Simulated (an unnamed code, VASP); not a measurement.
## KHfO2: VASP beside the unnamed code

```xyz
4
Lattice="4.0620 0.0000 0.0000 -2.0310 3.5178 0.0000 0.0000 0.0000 6.2453" Properties=species:S:1:pos:R:3 pbc="T T T"
K     0.0000    0.0000    3.1227
Hf    0.0000    0.0000    0.0000
O     0.0000    2.3452    3.1227
O     2.0310    1.1726    3.1227
```

Alike in both runs: functional PBE; k mesh 12 × 12 × 8; occupations gaussian, width 0.1 eV; no spin polarisation.

The unnamed code relaxed the structure, and its values are those at the end. VASP's run is a single point on that final structure, the one shown.

```csv
,VASP,unnamed code
version,VASP 6.6.1,unnamed code
potentials or method,"VASP PAW PBE potentials, release 64 (K_sv, Hf_pv, O)","scalar-relativistic, plane waves, PAW"
plane-wave cutoff (eV),520,420
valence electrons in the cell,31,47
```

The unnamed code gave:

```
gap on the k mesh at the Fermi level (eV) : none
pressure (GPa)                            : 0.0
```

**Question.** Estimate VASP's values.

**Answer.** gap on the k mesh at the Fermi level (eV): none; pressure (GPa): 0.3.

A gap of «none» marks a metal or a gap that the smearing closes. With one functional, cell and mesh, what is left measures potentials, basis and numerics. VASP's potentials hold 31 valence electrons a cell and the unnamed code's 47, so a difference there can come from the potentials and not from the codes.

Neither program's run includes spin-orbit coupling.

How long it took:

|  | VASP | unnamed code |
| --- | --- | --- |
| wall time | not given | 43 s |
| run on | 1 core | 1 thread |
| processor | Intel Xeon 6975P-C (Granite Rapids) | Intel Xeon Platinum 8259CL (Skylake/Cascade Lake) |
| launch command | `mpirun -np 1 vasp_std > vasp.out` | `dft run input.yaml --threads 1 --pin off --max-ram 2560MiB --backend cpu --events-out ev --progress --plain --runs-dir out` |

Each run was timed once on a host shared with other jobs, which can slow it. The unnamed code's time covers its whole relaxation, of 3 steps. The unnamed code was a development build.
